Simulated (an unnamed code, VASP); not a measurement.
## One calculation of Mn, two programs

The input INCAR:

```
ALGO     = Normal         # electronic algorithm
EDIFF    = 1E-8           # SCF threshold, eV
ENCUT    = 520            # plane-wave cutoff, eV
GGA      = PE             # functional
ISIF     = 2              # what is computed and relaxed
ISMEAR   = -1             # smearing method
ISPIN    = 2              # spin polarisation
LASPH    = T              # aspherical terms in the spheres
LCHARG   = F              # write CHGCAR
LEFG     = T            
LMAXMIX  = 4              # l up to which the mixer works
LORBIT   = 11             # projections on sites
LREAL    = F              # projectors in reciprocal space
LWAVE    = F              # write WAVECAR
MAGMOM   = 4              # initial moments
NBANDS   = 16             # bands
NELM     = 150            # most SCF steps
PREC     = Accurate       # precision mode
SIGMA    = 0.03           # smearing width, eV
```

File KPOINTS:

```
k-points
0
Gamma
  19 19 19
```

File POSCAR:

```
Mn
1.0
   -1.5657585877      1.5657585877      1.5657585877
    1.5657585877     -1.5657585877      1.5657585877
    1.5657585877      1.5657585877     -1.5657585877
Mn
1
Direct
    0.0000000000      0.0000000000      0.0000000000
```

Input for the unnamed code:

```yaml
crystal:
  lattice:
    - [-1.5657585877, 1.5657585877, 1.5657585877]
    - [1.5657585877, -1.5657585877, 1.5657585877]
    - [1.5657585877, 1.5657585877, -1.5657585877]
  atoms:
    - { symbol: Mn, position: [0.0, 0.0, 0.0], spin: 4.0 }
magnetization:
  spin_polarized: true
kpoints:
  mp_grid: { grid: [19, 19, 19] }
scf:
  occupations: { method: fermi_dirac, width: 0.03 }
hamiltonian:
  xc: pbe
  pseudopotentials: { kind: paw }
output:
  forces: true
  stress: true
  eigenvalues: true
  efg: { contact_densities: true }
```

Change from the starting cell: volume scaled by 1.05, PAW files.

Alike in both runs: task electric field gradients; functional PBE; k mesh 19 × 19 × 19; occupations fermi-dirac, width 0.03 eV; collinear spin.

|  | VASP | unnamed code |
| --- | --- | --- |
| version | VASP 6.6.1 | unnamed code |
| potentials or method | VASP PAW PBE potentials, release 64 (Mn_pv) | PAW with the unnamed code's default frozen-core files, scalar-relativistic |
| plane-wave cutoff (eV) | 520 | 420 |
| valence electrons in the cell | 13 | 15 |

VASP gave:

```
pressure (GPa)                                                : -3.9
net moment per atom (μB)                                      : 3.58
size of the moment on the site where the two differ most (μB) : 3.47
```

Problem. What did the unnamed code give for the same quantities?

Solution. Pressure (GPa): -4.1; net moment per atom (μB): 3.57; size of the moment on the site where the two differ most (μB): 3.48.

Site moments also hang on the region over which each program counts them. VASP's potentials hold 13 valence electrons a cell and the unnamed code's 15, so a difference there can come from the potentials and not from the codes.
